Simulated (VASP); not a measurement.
A run of VASP 6.6.1:

Contents of INCAR:

```
PREC = Accurate
ENCUT = 500
EDIFF = 1E-6
ISMEAR = 0
SIGMA = 0.05
LREAL = F
LASPH = T
NELM = 120
ALGO = Normal
ISIF = 2
LWAVE = F
LCHARG = F
GGA = PE
NBANDS = 22
GGA_COMPAT = F
```

The input KPOINTS:

```
regular mesh
0
Gamma
  4 4 4
```

Contents of POSCAR:

```
SnH3Au
1.0
    3.9479520308      0.0000000000      0.0000000000
    0.0000000000      3.9479520308      0.0000000000
    0.0000000000      0.0000000000      3.9479520308
Au Sn H
1 1 3
Direct
    0.0000000000      0.0000000000      0.0000000000
    0.5000000000      0.5000000000      0.5000000000
    0.5000000000      0.5000000000      0.0000000000
    0.5000000000      0.0000000000      0.5000000000
    0.0000000000      0.5000000000      0.5000000000
```

Potentials or basis: VASP PAW PBE potentials, release 64 (Au, Sn_d, H).

Run with:

```sh
$ cat potpaw_PBE.64/Au/POTCAR potpaw_PBE.64/Sn_d/POTCAR potpaw_PBE.64/H/POTCAR > POTCAR
$ mpirun -np 1 vasp_std > vasp.out
```

Hardware: 1 thread of Intel Xeon 8481C, with other jobs on the host.

Problem. Estimate the wall time of this run.

Solution. Run time: 18 s on 1 thread of Intel Xeon 8481C (shared host), peak memory 0.17 GiB. Counts: scf iterations 12, k points 10.
